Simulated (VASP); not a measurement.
MgAgC6N6, 14 atoms in the cell. The structure is cubic, space group Fm-3m (No. 225). Conventional cell: a = 10.540 Å, b = 10.540 Å, c = 10.540 Å, α = 90.00°, β = 90.00°, γ = 90.00°. Mg (site symmetry m-3m) has 6 C at 1.98 Å within 2.6 Å. Within 2.8 Å of Ag (site symmetry m-3m) lie 6 N at 2.12 Å. C (site symmetry 4mm) has 1 N at 1.17 Å within 1.6 Å. N (site symmetry 4mm) has 1 C at 1.17 Å within 1.6 Å. 

```yaml
Program: VASP 6.6.1
Task: single point
Functional: PBE
Potentials_or_basis: VASP PAW PBE potentials, release 64 (Mg_sv, Ag_sv_GW, C, N)
Cutoff: 840 eV
k_mesh: 4 × 4 × 4
Occupations: gaussian, width 0.1 eV
Spin: collinear spin
Starting_moments: "[0.0, 1.0, 0.0, 0.0, 0.0, 0.0, 0.0, 0.0, 0.0, 0.0, 0.0, 0.0, 0.0, 0.0] μB"
Dipole_correction: no
Further_INCAR_settings: ALGO = Normal; EDIFF = 1e-06; NBANDS = 58
```

Potentials or basis: VASP PAW PBE potentials, release 64 (Mg_sv, Ag_sv_GW, C, N).

Command:

```console
$ cat potpaw_PBE.64/Mg_sv/POTCAR potpaw_PBE.64/Ag_sv_GW/POTCAR potpaw_PBE.64/C/POTCAR potpaw_PBE.64/N/POTCAR > POTCAR
$ mpirun -np 1 vasp_std > vasp.out
```

Hardware: 1 thread of Intel(R) Xeon(R) Platinum 8259CL CPU @ 2.50GHz (Skylake/Cascade Lake), with other jobs on the host.

Task: Estimate the wall time of this run.

Result: It took 29 min on 1 thread of Intel(R) Xeon(R) Platinum 8259CL CPU @ 2.50GHz (Skylake/Cascade Lake), with other jobs on the host, peak memory 1.2 GiB. Counts: scf iterations 21, k points 8.
